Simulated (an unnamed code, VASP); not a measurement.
Rh: VASP beside the unnamed code

Contents of INCAR:

```
SYSTEM = Rh
PREC = Accurate ; ENCUT = 500
EDIFF = 1E-7 ; ISMEAR = -1
SIGMA = 1.0 ; LREAL = .False.
LASPH = .True. ; NELM = 120
ALGO = Normal ; ISIF = 3
LWAVE = .False. ; LCHARG = .False.
GGA = PE ; IBRION = 2
NSW = 80 ; EDIFFG = -0.005
GGA_COMPAT = .False. ; NELMIN = 4
```

Contents of KPOINTS:

```
Automatic mesh
0
Gamma
  17 17 17
  0 0 0
```

POSCAR

```
Rh
1.0
    0.0000000000      1.9029861000      1.9029861000
    1.9029861000      0.0000000000      1.9029861000
    1.9029861000      1.9029861000      0.0000000000
Rh
1
Direct
    0.0000000000      0.0000000000      0.0000000000
```

Input for the unnamed code:

```yaml
crystal:
  lattice:
    - [0.0, 1.9029861, 1.9029861]
    - [1.9029861, 0.0, 1.9029861]
    - [1.9029861, 1.9029861, 0.0]
  atoms:
    - { symbol: Rh, position: [0.0, 0.0, 0.0] }
basis:
  ecutwfc: 420
  xc_grid: 2
hamiltonian:
  xc: pbe
  pseudopotentials: { kind: paw, paw: { folder: soft_1 } }
kpoints:
  mp_grid: { grid: [17, 17, 17] }
scf:
  occupations: { method: fermi_dirac, width: 1.0 }
  max_iter: 120
relax:
  f_tol: 0.005
  max_steps: 60
  cell: {}
output:
  forces: true
  stress: true
checkpoint:
  write: "../cell.run"
  compress: false
  write_wavefunctions: false
  write_every: 100000
```

Alike in both runs: task relaxation of cell and atoms; functional PBE; k mesh 17 × 17 × 17; occupations fermi-dirac, width 1 eV; no spin polarisation.

```csv
,VASP,unnamed code
version,VASP 6.6.1,unnamed code
potentials or method,"VASP PAW PBE potentials, release 64 (Rh_pv)",plane-wave PAW DFT
plane-wave cutoff (eV),500,420
valence electrons in the cell,15,17
```

```csv
,VASP,unnamed code,unnamed code less VASP
relaxed volume (Å³/atom),15.99,16.00,+0.013
relaxed length of the cell vector where the two differ most in proportion (Å),2.828,2.828,+0.0008
```

VASP's potentials hold 15 valence electrons a cell and the unnamed code's 17, so a difference there can come from the potentials and not from the codes.

Noted on VASP's run: the volume moved by over 15 %.

Cost of the runs:

|  | VASP | unnamed code |
| --- | --- | --- |
| wall time | not given | 4.2 s |
| run on | 1 core | 2 threads |
| processor | Intel Xeon 8259CL | AMD EPYC 7R13 (Zen 3) |
| launch command | `mpirun -np 1 vasp_std > vasp.out` | `dft run input.yaml --threads 2 --pin off --max-ram 30146MiB --backend cpu --events-out ev --progress --plain --runs-dir out` |

Each time is that of a single run on a host shared with other jobs, which can slow it. The unnamed code's time covers its whole relaxation, of 7 steps. The unnamed code was a development build.
